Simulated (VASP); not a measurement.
# Cr (P6_3/mmc) in VASP: a series of runs

Runs on Cr. Level: PBEsol. Tasks: single point.

All numbers are computed with VASP 6.6.1; they aren't measurements. Logs are shortened: lines on timing, memory, paths and dates and some standing lists are left out, and cuts for length are marked.

## (1) The cell of the first run

It takes space group P6_3/mmc (No. 194, hexagonal). The conventional cell has a = 2.385 Å, b = 2.385 Å, c = 4.241 Å, α = 90.00°, β = 90.00°, γ = 120.00°. Within 3.2 Å of Cr (site symmetry -6m2) lie 12 Cr at 2.39 to 2.53 Å.

This isn't the form of Cr at room conditions, which is bcc.

## (2) Single point, PBEsol (10.45 Å³/atom)

INCAR

```
PREC = Accurate ; ENCUT = 520
EDIFF = 1E-6 ; ISMEAR = 0
SIGMA = 0.1 ; LREAL = F
LASPH = T ; NELM = 60
ALGO = Fast ; ISIF = 2
LWAVE = F ; LCHARG = F
GGA = PS ; NBANDS = 19
```

KPOINTS

```
regular mesh
0
Gamma
  18 18 10
```

POSCAR

```
Cr
1.0
    2.3854366355      0.0000000000      0.0000000000
   -1.1927183178      2.0658487255      0.0000000000
    0.0000000000      0.0000000000      4.2409031552
Cr
2
Direct
    0.3333333333      0.6666666667      0.2500000000
    0.6666666667      0.3333333333      0.7500000000
```

Potentials or basis: VASP PAW PBE potentials, release 64 (Cr_pv).

Run with:

```sh
$ cat potpaw_PBE.64/Cr_pv/POTCAR > POTCAR
$ mpirun -np 1 vasp_std > vasp.out
```

OUTCAR:

```text
PREC = Accurate
   ENCUT = 520
   EDIFF = 1E-6
   ISMEAR = 0
   LREAL = F
   LASPH = T
   NELM = 60
   ISIF = 2
   GGA = PS

 ion  position               nearest neighbor table
   1  0.333  0.667  0.250-   2 2.53   2 2.53   2 2.53   2 2.53   2 2.53   2 2.53
   2  0.667  0.333  0.750-   1 2.53   1 2.53   1 2.53   1 2.53   1 2.53   1 2.53

  LATTYP: Found a hexagonal cell.
 ALAT       =     2.3854366355
 C/A-ratio  =     1.7778309816

  Lattice vectors:

 A1 = (   2.3854366355,   0.0000000000,   0.0000000000)
 A2 = (  -1.1927183178,   2.0658487255,   0.0000000000)
 A3 = (   0.0000000000,   0.0000000000,   4.2409031552)

Analysis of symmetry for initial positions (statically):
=====================================================================
 Subroutine PRICEL returns:
 Original cell was already a primitive cell.

 Routine SETGRP: Setting up the symmetry group for a
 hexagonal supercell.

 Subroutine GETGRP returns: Found 24 space group operations
 (whereof 12 operations were pure point group operations)
 out of a pool of 24 trial point group operations.

The static configuration has the point symmetry D_3d.
 The point group associated with its full space group is D_6h.

Analysis of symmetry for dynamics (positions and initial velocities):
=====================================================================
 Subroutine PRICEL returns:
 Original cell was already a primitive cell.

 Routine SETGRP: Setting up the symmetry group for a
 hexagonal supercell.

 Subroutine GETGRP returns: Found 24 space group operations
 (whereof 12 operations were pure point group operations)
 out of a pool of 24 trial point group operations.

The dynamic configuration has the point symmetry D_3d.
 The point group associated with its full space group is D_6h.

 Subroutine INISYM returns: Found 24 space group operations
 (whereof 12 operations are pure point group operations),
 and found     1 'primitive' translations

----------------------------------------------------------------------------------------

                                     Primitive cell

  volume of cell :      20.8990

  direct lattice vectors                    reciprocal lattice vectors
     2.385436636  0.000000000  0.000000000     0.419210464  0.242031275  0.000000000
    -1.192718318  2.065848725  0.000000000     0.000000000  0.484062549  0.000000000
     0.000000000  0.000000000  4.240903155     0.000000000  0.000000000  0.235798829

  length of vectors
     2.385436636  2.385436636  4.240903155     0.484062549  0.484062549  0.235798829

  position of ions in fractional coordinates (direct lattice)
     0.333333333  0.666666667  0.250000000
     0.666666667  0.333333333  0.750000000

  ion indices of the primitive-cell ions
   primitive index   ion index
                 1           1
                 2           2

----------------------------------------------------------------------------------------

 KPOINTS: regular mesh

Automatic generation of k-mesh.
 Grid dimensions read from file:
 generate k-points for:   18   18   10

 Generating k-lattice:

  Cartesian coordinates                     Fractional coordinates (reciprocal lattice)
     0.023289470  0.013446182  0.000000000     0.055555556  0.000000000  0.000000000
     0.000000000  0.026892364  0.000000000     0.000000000  0.055555556  0.000000000
     0.000000000  0.000000000  0.023579883     0.000000000  0.000000000  0.100000000

  Length of vectors
     0.026892364  0.026892364  0.023579883

  Shift w.r.t. Gamma in fractional coordinates (k-lattice)
     0.000000000  0.000000000  0.000000000

 Subroutine IBZKPT returns following result:
 ===========================================

 Found    222 irreducible k-points:

 Following reciprocal coordinates:
            Coordinates               Weight
  0.000000  0.000000  0.000000      1.000000
  0.055556  0.000000  0.000000      6.000000
  0.111111  0.000000  0.000000      6.000000
  0.166667  0.000000  0.000000      6.000000
  0.222222  0.000000  0.000000      6.000000
  0.277778  0.000000  0.000000      6.000000
[... 16 lines left out ...]
  0.333333  0.111111  0.000000     12.000000
  0.388889  0.111111  0.000000     12.000000
 [... further k-points ...]
   k-points           NKPTS =    222   k-points in BZ     NKDIM =    222   number of bands    NBANDS=     19
   number of dos      NEDOS =    301   number of ions     NIONS =      2
   total plane-waves  NPLWV =  10368
   dimension x,y,z NGX =    18 NGY =   18 NGZ =   32
   dimension x,y,z NGXF=    36 NGYF=   36 NGZF=   64
   ions per type =               2
   NGX,Y,Z   is equivalent  to a cutoff of  12.54, 12.54, 12.54 a.u.
   NGXF,Y,Z  is equivalent  to a cutoff of  25.09, 25.09, 25.09 a.u.
 SYSTEM =  unknown system
   PREC   = accura    normal or accurate (medium, high low for compatibility)
   ISTART =      0    job   : 0-new  1-cont  2-samecut
   ICHARG =      2    charge: 1-file 2-atom 10-const
   ISPIN  =      1    spin polarized calculation?
   LNONCOLLINEAR =      F non collinear calculations
   LSORBIT =      F    spin-orbit coupling
   LASPH  =      T    aspherical Exc in radial PAW
   ENCUT  =  520.0 eV  38.22 Ry    6.18 a.u.   4.44  4.44  7.89*2*pi/ulx,y,z
   NELM   =     60;   NELMIN=  2; NELMDL= -5     # of ELM steps
   EDIFF  = 0.1E-05   stopping-criterion for ELM
   LREAL  =      F    real-space projection
   EDIFFG = 0.1E-04   stopping-criterion for IOM
   NSW    =      0    number of steps for IOM
   IBRION =     -1    ionic relax: 0-MD 1-quasi-New 2-CG
   NFREE  =      0    steps in history (QN), initial steepest desc. (CG)
   ISIF   =      2    stress and relaxation
   ISYM   =      2    0-nonsym 1-usesym 2-fastsym
   POTIM  = 0.5000    time-step for ionic-motion
   TEBEG  =    0.0;   TEEND  =   0.0 temperature during run
   PSTRESS=    0.0 pullay stress
   NELECT =      24.0000    total number of electrons
   NUPDOWN=      -1.0000    fix difference up-down
   EMIN   =  10.00;   EMAX   =-10.00  energy-range for DOS
   EFERMI =   0.00;   METHOD = LEGACY
   ISMEAR =     0;   SIGMA  =   0.10  broadening in eV -4-tet -1-fermi 0-gaus
   EFERMI_NEDOS =   21; number of points for ismear=-14 and -15
   IALGO  =     68    algorithm
   IMIX   =      4    mixing-type and parameters
     AMIX     =   0.40;   BMIX     =  1.00
     AMIX_MAG =   1.60;   BMIX_MAG =  1.00
  volume/ion in A,a.u.               =      10.45        70.52
  Fermi-wavevector in a.u.,A,eV,Ry     =   1.714366  3.239683 39.988235  2.939052
  Thomas-Fermi vector in A             =   2.791938
   LORBIT       =      0    0 simple, 1 ext, 2 COOP (PROOUT), +10 PAW based schemes
   GGA     = PS    functional components
   LHFCALC =     F    Hartree Fock is set to
   AEXX    =    0.0000 exact exchange contribution
   IVDW    =     0    specifies the selected vdW correction
   LEPSILON=     F    determine dielectric tensor
   LRPA    =     F    only Hartree local field effects (RPA)
 non-spin polarized calculation
 RMM-DIIS sequential band-by-band and
 Gauss-broadening in eV      SIGMA  =   0.10
  energy-cutoff  :      520.00
  volume of cell :       20.90
 maximum number of plane-waves:       598
 NGX is ok and might be reduce to    18
   NGX =  9   NGY =  9   NGZ = 15

 number of electron      24.0000019 magnetization

 Free energy of the ion-electron system (eV)
  ---------------------------------------------------
  ext. energy  EPLUGINS =         0.00000000
  ---------------------------------------------------
  free energy    TOTEN  =       -19.48542132 eV

  energy without entropy =      -19.47294261  energy(sigma->0) =      -19.47918196

 E-fermi :  12.1245     XC(G=0): -14.4096

 val. band max:       12.1234102678   @ k =   0.3333   0.2222   0.1000
 cond. band min:      12.1260986023   @ k =   0.0556   0.0000   0.1000
 fundamental gap:      0.0026883346
 Fermi energy:        12.1244649250

 k-point     1 :       0.0000    0.0000    0.0000
  band No.  band energies     occupation
      1     -31.1565      2.00000
      2     -30.1016      2.00000
      3     -29.9418      2.00000
      4     -29.9418      2.00000
      5     -29.8426      2.00000
      6     -29.8426      2.00000
[... 11 lines left out ...]
     18      14.7171      0.00000
     19      21.8693      0.00000

 k-point     2 :       0.0556    0.0000    0.0000
  band No.  band energies     occupation
      1     -31.1434      2.00000
      2     -30.1029      2.00000
      3     -29.9805      2.00000
      4     -29.9523      2.00000
      5     -29.8822      2.00000
      6     -29.8493      2.00000
[... 11 lines left out ...]
     18      15.1595      0.00000
     19      21.8643      0.00000

 k-point     3 :       0.1111    0.0000    0.0000
  band No.  band energies     occupation
      1     -31.1049      2.00000
      2     -30.1073      2.00000
      3     -30.0917      2.00000
      4     -29.9947      2.00000
      5     -29.9821      2.00000
      6     -29.8689      2.00000
[... 11 lines left out ...]
     18      16.1057      0.00000
     19      21.8528      0.00000

 k-point     4 :       0.1667    0.0000    0.0000
  band No.  band energies     occupation
      1     -31.0439      2.00000
      2     -30.2620      2.00000
      3     -30.1634      2.00000
      4     -30.1159      2.00000
      5     -30.0267      2.00000
      6     -29.8995      2.00000
[... 11 lines left out ...]
     18      17.2376      0.00000
     19      21.8448      0.00000

 k-point     5 :       0.2222    0.0000    0.0000
  band No.  band energies     occupation
      1     -30.9652      2.00000
      2     -30.4703      2.00000
      3     -30.3646      2.00000
      4     -30.1302      2.00000
      5     -30.0802      2.00000
      6     -29.9378      2.00000
[... 11 lines left out ...]
     18      18.4569      0.00000
     19      21.8534      0.00000

 k-point     6 :       0.2778    0.0000    0.0000
  band No.  band energies     occupation
      1     -30.8747      2.00000
      2     -30.6905      2.00000
      3     -30.5728      2.00000
      4     -30.1517      2.00000
      5     -30.1359      2.00000
      6     -29.9791      2.00000
[... 11 lines left out ...]
     18      19.7210      0.00000
     19      21.8737      0.00000

 k-point     7 :       0.3333    0.0000    0.0000
  band No.  band energies     occupation
      1     -30.8955      2.00000
      2     -30.7802      2.00000
      3     -30.7640      2.00000
      4     -30.1874      2.00000
      5     -30.1811      2.00000
      6     -30.0183      2.00000
[... 11 lines left out ...]
     18      20.9973      0.00000
     19      21.7993      0.00000

 k-point     8 :       0.3889    0.0000    0.0000
  band No.  band energies     occupation
      1     -31.0610      2.00000
      2     -30.9170      2.00000
      3     -30.6915      2.00000
      4     -30.2288      2.00000
      5     -30.2165      2.00000
      6     -30.0503      2.00000
[... 256 lines left out ...]
 k-point    20 :       0.1667    0.1111    0.0000
  band No.  band energies     occupation
      1     -30.9331      2.00000
      2     -30.4974      2.00000
      3     -30.4513      2.00000
      4     -30.1370      2.00000
      5     -30.1053      2.00000
      6     -29.9950      2.00000
[... 11 lines left out ...]
     18      18.9696      0.00000
     19      21.9132      0.00000

 k-point    21 :       0.2222    0.1111    0.0000
  band No.  band energies     occupation
      1     -30.8456      2.00000
      2     -30.6948      2.00000
      3     -30.6196      2.00000
      4     -30.1794      2.00000
      5     -30.1596      2.00000
      6     -30.0492      2.00000
[... 11 lines left out ...]
     18      20.1958      0.00000
     19      22.0397      0.00000

 k-point    22 :       0.2778    0.1111    0.0000
  band No.  band energies     occupation
      1     -30.8796      2.00000
      2     -30.7731      2.00000
      3     -30.7538      2.00000
      4     -30.2498      2.00000
      5     -30.1901      2.00000
      6     -30.0993      2.00000
[... 11 lines left out ...]
     18      21.4627      0.00000
     19      22.1330      0.00000

 k-point    23 :       0.3333    0.1111    0.0000
  band No.  band energies     occupation
      1     -31.0284      2.00000
      2     -30.8968      2.00000
      3     -30.6668      2.00000
      4     -30.3069      2.00000
      5     -30.2270      2.00000
      6     -30.1400      2.00000
[... 11 lines left out ...]
     18      21.7314      0.00000
     19      22.4622      0.00000

 k-point    24 :       0.3889    0.1111    0.0000
  band No.  band energies     occupation
      1     -31.1246      2.00000
      2     -30.9772      2.00000
      3     -30.5982      2.00000
      4     -30.3439      2.00000
      5     -30.2628      2.00000
      6     -30.1665      2.00000
[... 11 lines left out ...]
     18      19.7051      0.00000
     19      20.6387      0.00000

 [... further k-points ...]

------------------------ aborting loop because EDIFF is reached ----------------------------------------

  FORCE on cell =-STRESS in cart. coord.  units (eV):
  Direction    XX          YY          ZZ          XY          YZ          ZX
  --------------------------------------------------------------------------------------
  -------------------------------------------------------------------------------------
  Total        3.7955200      3.7955200      3.7879605     -0.0000000      0.0000000      0.0000000
  in kB      290.9759634    290.9759634    290.3964241     -0.0000000      0.0000000      0.0000000
  external PRESSURE =     290.7827837 kB  Pullay stress =       0.0000000 kB

 VOLUME and BASIS-vectors are now :
 -----------------------------------------------------------------------------
  energy-cutoff  :      520.00
  volume of cell :       20.90
      direct lattice vectors                 reciprocal lattice vectors
     2.385436636  0.000000000  0.000000000     0.419210464  0.242031275  0.000000000
    -1.192718318  2.065848725  0.000000000     0.000000000  0.484062549  0.000000000
     0.000000000  0.000000000  4.240903155     0.000000000  0.000000000  0.235798829

 POSITION                                       TOTAL-FORCE (eV/Angst)
 -----------------------------------------------------------------------------------
     -0.00000      1.37723      1.06023        -0.000000      0.000000      0.000000
      1.19272      0.68862      3.18068         0.000000     -0.000000      0.000000
 -----------------------------------------------------------------------------------
    total drift:                               -0.000000      0.000000     -0.000000

  FREE ENERGIE OF THE ION-ELECTRON SYSTEM (eV)
  ---------------------------------------------------
  free  energy   TOTEN  =       -19.4854213192 eV

  energy  without entropy=      -19.4729426060  energy(sigma->0) =      -19.47918196
```

It took 2.6 min on 1 thread of Intel Xeon 8259CL, shared host; peak memory 0.19 GiB.

Results:

```yaml
Free_energy: -19.4854 eV
Pressure: 29.1 GPa
Band_gap_on_the_k_mesh: zero (bands 12 and 13 overlap by 1.52 eV)
```

Caveat: the cell stands under pressure; the PAW data sets were made with another functional, which shifts forces and pressure a little; the run has no spin polarisation.

## (3) Single point, PBEsol (10.79 Å³/atom)

This run uses another cell than the first one, of 10.79 Å³/atom.

INCAR

```
PREC     = Accurate       # precision mode
ENCUT    = 520            # plane-wave cutoff, eV
EDIFF    = 1E-7           # SCF threshold, eV
ISMEAR   = 0              # smearing method
SIGMA    = 0.1            # smearing width, eV
LREAL    = F              # projectors in reciprocal space
LASPH    = T              # aspherical terms in the spheres
NELM     = 100            # most SCF steps
ALGO     = Normal         # electronic algorithm
ISIF     = 2              # what is computed and relaxed
LWAVE    = F              # write WAVECAR
LCHARG   = F              # write CHGCAR
GGA      = PS             # functional
NBANDS   = 19             # bands
```

KPOINTS is that of step 2.

POSCAR

```
Cr
1.0
    2.4094096067      0.0000000000      0.0000000000
   -1.2047048034      2.0866099275      0.0000000000
    0.0000000000      0.0000000000      4.2939730151
Cr
2
Direct
    0.3333333333      0.6666666667      0.2500000000
    0.6666666667      0.3333333333      0.7500000000
```

Potentials or basis: VASP PAW PBE potentials, release 64 (Cr_pv).

Run with:

```sh
$ cat potpaw_PBE.64/Cr_pv/POTCAR > POTCAR
$ mpirun -np 1 vasp_std > vasp.out
```

It took 1.9 min on 1 thread of Intel Xeon 8259CL, shared host; peak memory 0.19 GiB.

The run converged. Its results:

| Property | Result |
| --- | --- |
| Free energy | -19.5853 eV |
| Pressure | 17.6 GPa |
| Band gap on the k mesh | zero (bands 12 and 13 overlap by 1.45 eV) |

Levels at points of the mesh, in eV from the Fermi level:
```csv
k point,band 10,band 11,band 12,band 13,band 14,band 15
"(0.00, 0.00, 0.00)",-0.44,-0.44,-0.07,-0.05,-0.05,1.17
"(0.50, 0.00, 0.00)",-1.07,-0.55,-0.29,-0.24,2.63,3.21
"(0.00, 0.00, 0.50)",-1.79,-0.41,-0.41,-0.41,-0.41,2.03
"(0.50, 0.00, 0.50)",-2.83,1.03,1.03,1.51,1.51,3.29
```

Caveat: the cell stands under pressure; the PAW data sets were made with another functional, which shifts forces and pressure a little; the run has no spin polarisation.

(Part 1 of 2 ends here.)

The gap in the log of VASP goes by the Fermi energy; the results here count the filled bands.